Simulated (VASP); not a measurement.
Here is a VASP 6.6.1 calculation.

The input INCAR:

```
  ALGO = Normal
  EDIFF = 1E-8
  ENCUT = 1000
  GGA_COMPAT = F
  ISIF = 2
  ISMEAR = -1
  LASPH = T
  LCHARG = F
  LEFG = T
  LREAL = F
  LWAVE = F
  NBANDS = 28
  NELM = 120
  PREC = Accurate
  SIGMA = 0.03
```

KPOINTS

```
k-points
0
Gamma
  7 7 6
```

POSCAR

```
PbO
1.0
    3.9611075930      0.0000000000      0.0000000000
    0.0000000000      3.9611075930      0.0000000000
    0.0000000000      0.0000000000      5.0052038879
Pb O
2 2
Direct
    0.0000000000      0.5000000000      0.2351000000
    0.5000000000      0.0000000000      0.7649000000
    0.0000000000      0.0000000000      0.0000000000
    0.5000000000      0.5000000000      0.0000000000
```

Potentials or basis: VASP PAW LDA potentials, release 64 (Pb_d, O_h).

Run with:

```console
$ cat potpaw_LDA.64/Pb_d/POTCAR potpaw_LDA.64/O_h/POTCAR > POTCAR
$ mpirun -np 1 vasp_std > vasp.out
```

Predict the pressure.

-0.7 GPa.

Predict the largest force.

0.036 eV/Å.

What does it give for the band gap on the k mesh?

1.43 eV (least direct gap 2.23 eV).

Forces on the atoms (eV/Å):
```
Pb   0.000  0.000  0.036
Pb   0.000  0.000 -0.036
O    0.000  0.000  0.000
O    0.000  0.000  0.000
```

Caveat: without QUAD_EFG the Cq values of the log hold for a quadrupole moment of 1 mb, not for the nuclei; spin-orbit coupling is left out, which moves the levels of the heavy elements. A k mesh can miss the band edges.

Time and hardware: the VASP run behind this (4 atoms in its input) took 5.3 min (wall time) on one MPI rank of Intel Xeon Platinum 8259CL (Skylake/Cascade Lake). The host was shared, so the time is rough.
